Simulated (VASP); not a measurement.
Here is a VASP 6.6.1 calculation.

Contents of INCAR:

```
SYSTEM = CdGa2O2
ALGO = Normal ; EDIFF = 1E-6
ENCUT = 600 ; GGA = PE
GGA_COMPAT = .FALSE. ; ISIF = 2
ISMEAR = 0 ; LASPH = .TRUE.
LCHARG = .FALSE. ; LREAL = .FALSE.
LWAVE = .FALSE. ; NBANDS = 33
NELM = 120 ; PREC = Accurate
SIGMA = 0.15
```

The input KPOINTS:

```
k-points
0
G
  4 4 4
  0 0 0
```

File POSCAR:

```
CdGa2O2
1.0
   -2.4293503889      2.4293503889      3.4879567097
    2.4293503889     -2.4293503889      3.4879567097
    2.4293503889      2.4293503889     -3.4879567097
Cd Ga O
1 2 2
Direct
    0.3828570031      0.3828570031      0.0000000000
    0.6621075376      0.1621075376      0.5000000000
    0.1621075376      0.6621075376      0.5000000000
    0.7622635305      0.7622635305      0.0000000000
    0.9671040512      0.9671040512      0.0000000000
```

Potentials or basis: VASP PAW PBE potentials, release 64 (Cd, Ga_d, O).

The run is started by

```bash
$ cat potpaw_PBE.64/Cd/POTCAR potpaw_PBE.64/Ga_d/POTCAR potpaw_PBE.64/O/POTCAR > POTCAR
$ mpirun -np 1 vasp_std > vasp.out
```

(1) Estimate the pressure.

(2) Predict the largest force.

## Answers

(1) 0.2 GPa.

(2) 0.199 eV/Å.

Caveat: the k points lie up to 0.39 Å⁻¹ apart, too coarse for converged energies and pressures of a metal.

The PBE single point behind this (5 atoms in its input) needed 1.7 min of wall time on one MPI rank of Intel Xeon 8481C. The host was shared, so the time is rough.
